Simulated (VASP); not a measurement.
The system is Rb2ZrH4.

```xyz
7
Lattice="4.3610 0.0000 0.0000 0.0000 4.3610 0.0000 0.0000 0.0000 7.6132" Properties=species:S:1:pos:R:3 pbc="T T T"
Rb    0.0000    0.0000    5.6112
Rb    0.0000    0.0000    2.0020
Zr    2.1805    2.1805    3.8066
H     0.0000    2.1805    3.0527
H     2.1805    0.0000    4.5605
H     2.1805    2.1805    2.3150
H     2.1805    2.1805    5.2982
```

The cell was generated, and may not be a known phase.

| Property | Result |
| --- | --- |
| Program | VASP 6.6.1 |
| Task | relaxation of cell and atoms |
| Functional | PBE |
| Potentials or basis | VASP PAW PBE potentials, release 64 (Rb_sv, Zr_sv, H) |
| Cutoff | 500 eV |
| k mesh | 3 × 3 × 2 |
| Occupations | gaussian, width 0.15 eV |
| Spin | no spin polarisation |

At the start: pressure 11.8 GPa; volume 20.68 Å³/atom.

How do energy, volume and symmetry change on relaxing?

Over 23 steps the energy falls by 789.2 meV/atom and the volume is 21.74 Å³/atom (+5.1 %); space group P-4m2 (No. 115, to 0.1 Å) before and after.

The path:
| step | energy change (eV) | largest force (eV/Å) | pressure (GPa) | volume (Å³) |
| --- | --- | --- | --- | --- |
| 1 | 0.0000 | 9.1045 | 11.77 | 144.79 |
| 2 | -4.0243 | 1.1658 | -3.58 | 176.75 |
| 3 | -4.2622 | 1.2092 | -1.75 | 167.02 |
| 4 | -4.5463 | 1.0695 | -1.45 | 161.78 |
| 5 | -5.1447 | 0.5607 | 0.21 | 146.36 |
| 6 | -4.1246 | 0.8867 | 10.82 | 117.07 |
| 7 | -5.2360 | 0.4848 | 1.34 | 140.31 |
| 8 | -5.2376 | 0.4761 | 1.66 | 138.91 |
| 9 | -5.3278 | 0.3305 | 0.25 | 144.34 |
| 10 | -5.3446 | 0.3552 | -0.55 | 148.14 |
| 11 | -5.3696 | 0.1655 | -0.11 | 146.92 |
| 12 | -5.3732 | 0.0679 | 0.14 | 146.27 |
| 13 | -5.3888 | 0.1024 | 0.20 | 146.51 |
| 14 | -5.4256 | 0.2032 | 0.47 | 147.01 |
| 15 | -5.4179 | 0.4129 | 1.12 | 147.18 |
| 16 | -5.4415 | 0.2875 | 0.75 | 147.22 |
| 17 | -5.4572 | 0.2652 | 0.39 | 149.12 |
| 18 | -5.4719 | 0.2104 | -0.29 | 152.94 |
| 19 | -5.4857 | 0.1943 | -0.27 | 153.10 |
| 20 | -5.5073 | 0.1660 | -0.19 | 153.57 |
| 21 | -5.5077 | 0.2062 | -0.18 | 153.66 |
| 22 | -5.5212 | 0.1083 | -0.12 | 152.78 |
| 23 | -5.5242 | 0.0437 | -0.06 | 152.16 |

Final structure:
```xyz
7
Lattice="3.7734 0.0000 0.0000 0.0000 3.7734 0.0000 0.0000 0.0000 10.6863" Properties=species:S:1:pos:R:3 pbc="T T T"
Rb    0.0000    0.0000    8.2631
Rb    0.0000    0.0000    2.4233
Zr    1.8867    1.8867    5.3432
H     0.0000    1.8867    4.6347
H     1.8867    0.0000    6.0517
H     1.8867    1.8867    3.3083
H     1.8867    1.8867    7.3780
```

Caveat: the k points lie up to 0.56 Å⁻¹ apart in the final cell; a cell axis changed by over 15 % at a fixed basis, so the end point is rough; the relaxation stopped at a loose force limit of 0.08 eV/Å, so its end isn't a converged minimum.

Timing: the PBE cell relaxation behind this (7 atoms in its input) needed 7.7 min (wall time) on one MPI rank of Intel Xeon 8481C. The command was `mpirun -np 1 vasp_std > vasp.out`. The host was shared with other jobs, which can slow a run.
